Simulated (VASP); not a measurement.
# Rh: single point with PBE

Crystal: Rh.

```xyz
1
Lattice="-1.5347 1.5347 1.5347 1.5347 -1.5347 1.5347 1.5347 1.5347 -1.5347" Properties=species:S:1:pos:R:3 pbc="T T T"
Rh    0.0000    0.0000    0.0000
```

This isn't the form of Rh at room conditions, which is fcc.

* Program: VASP 6.6.1
* Task: single point
* Functional: PBE
* Potentials or basis: VASP PAW PBE potentials, release 64 (Rh_pv)
* Cutoff: 500 eV
* k mesh: 22 × 22 × 22
* Occupations: methfessel-paxton, width 0.1 eV
* Spin: no spin polarisation

The pressure is 0.2 GPa. The band gap on the k mesh is zero (an odd number of electrons rules out a gap without spin polarisation).

Levels at points of the mesh, in eV from the Fermi level:
| k point | band 4 | band 5 | band 6 | band 7 | band 8 | band 9 | band 10 | band 11 |
| --- | --- | --- | --- | --- | --- | --- | --- | --- |
| (0.00, 0.00, 0.00) | -7.40 | -2.73 | -2.73 | -2.73 | -0.40 | -0.40 | 18.46 | 18.46 |
| (0.50, 0.00, 0.00) | -5.52 | -4.16 | -0.46 | -0.07 | 1.38 | 1.55 | 9.04 | 14.58 |
| (0.50, 0.50, 0.50) | -5.50 | -5.50 | 1.07 | 1.07 | 1.07 | 9.36 | 9.36 | 9.36 |

Run time: 34 s on 1 thread of Intel Xeon 8259CL, with other jobs on the host, peak memory 0.17 GiB.
